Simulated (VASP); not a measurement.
## Eu: single point with PBE

Crystal: Eu.

```xyz
1
Lattice="0.0000 2.5394 2.5394 2.5394 0.0000 2.5394 2.5394 2.5394 0.0000" Properties=species:S:1:pos:R:3 pbc="T T T"
Eu    0.0000    0.0000    0.0000
```

This isn't the form of Eu at room conditions, which is bcc.

```
Program                : VASP 6.6.1
Task                   : single point
Functional             : PBE
Potentials or basis    : VASP PAW PBE potentials, release 64 (Eu)
Cutoff                 : 520 eV
k mesh                 : 13 × 13 × 13
Occupations            : fermi-dirac, width 0.1 eV
Spin                   : collinear spin, ferromagnetic start
Starting moments       : [7.0] μB
Dipole correction      : no
Further INCAR settings : ALGO = Normal; EDIFF = 1e-07; NBANDS = 18
```

```
Pressure                                              : 5.2 GPa
Net moment                                            : 7.44 μB per cell
Site moments                                          : Eu +6.71 μB
Valence electrons inside the program's atomic spheres : Eu 14.80
```

Levels at points of the mesh, in eV from the Fermi level:
Spin up:
| k point | band 10 | band 11 | band 12 | band 13 | band 14 | band 15 |
| --- | --- | --- | --- | --- | --- | --- |
| (0.00, 0.00, 0.00) | -0.40 | -0.40 | -0.40 | 1.89 | 1.89 | 1.89 |
Spin down:
| k point | band 1 | band 2 | band 3 | band 4 | band 5 | band 6 | band 7 | band 8 | band 9 | band 10 |
| --- | --- | --- | --- | --- | --- | --- | --- | --- | --- | --- |
| (0.00, 0.00, 0.00) | -38.40 | -17.41 | -17.41 | -17.41 | -3.59 | 3.18 | 3.18 | 3.18 | 3.57 | 4.03 |

Run time: 100 s on 1 thread of Oxide Virtual Turin-like Processor, on a shared host, peak memory 0.21 GiB.

Caveat: the cell stands under pressure; spin-orbit coupling is left out, which moves the levels of the heavy elements; semilocal functionals describe open f shells poorly, which spoils levels, moments and volumes. The state reached can hang on the start; a lower one may exist.
